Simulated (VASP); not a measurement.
Input of a VASP 6.6.1 run:

File INCAR:

```
  PREC = Accurate
  ENCUT = 500
  EDIFF = 1E-6
  ISMEAR = -1
  SIGMA = 0.3
  LREAL = False
  LASPH = True
  NELM = 200
  ALGO = Normal
  ISIF = 2
  LWAVE = False
  LCHARG = True
  GGA = PE
  LELF = True
  LVHAR = True
  NBANDS = 13
  GGA_COMPAT = False
  LMAXMIX = 6
```

KPOINTS

```
regular mesh
0
Gamma
  1 1 1
```

POSCAR

```
LaH
1.0
    4.2000000000      0.0000000000      0.0000000000
    0.0000000000      4.2000000000      0.0000000000
    0.0000000000      0.0000000000      4.2000000000
La H
1 1
Direct
    0.0000000000      0.0000000000      0.0000000000
    0.3328271341      0.1996962805      0.1497722103
```

Potentials or basis: VASP PAW PBE potentials, release 64 (La, H).

Command:

```sh
$ cat potpaw_PBE.64/La/POTCAR potpaw_PBE.64/H/POTCAR > POTCAR
$ mpirun -np 1 vasp_gam > vasp.out
```

(1) Estimate the pressure.

(2) What does it give for the largest force?

Results:

(1) 0.0 GPa.

(2) 4.903 eV/Å.

Caveat: the k points lie up to 1.50 Å⁻¹ apart; forces of over 1 eV/Å act on the atoms, so gaps and moduli don't describe the material at rest.

Time and hardware: the PBE single point behind this (2 atoms in its input) needed 19 s (wall time) on one MPI rank of Intel Xeon Platinum 8259CL (Skylake/Cascade Lake). The host was shared with other jobs, which can slow a run.
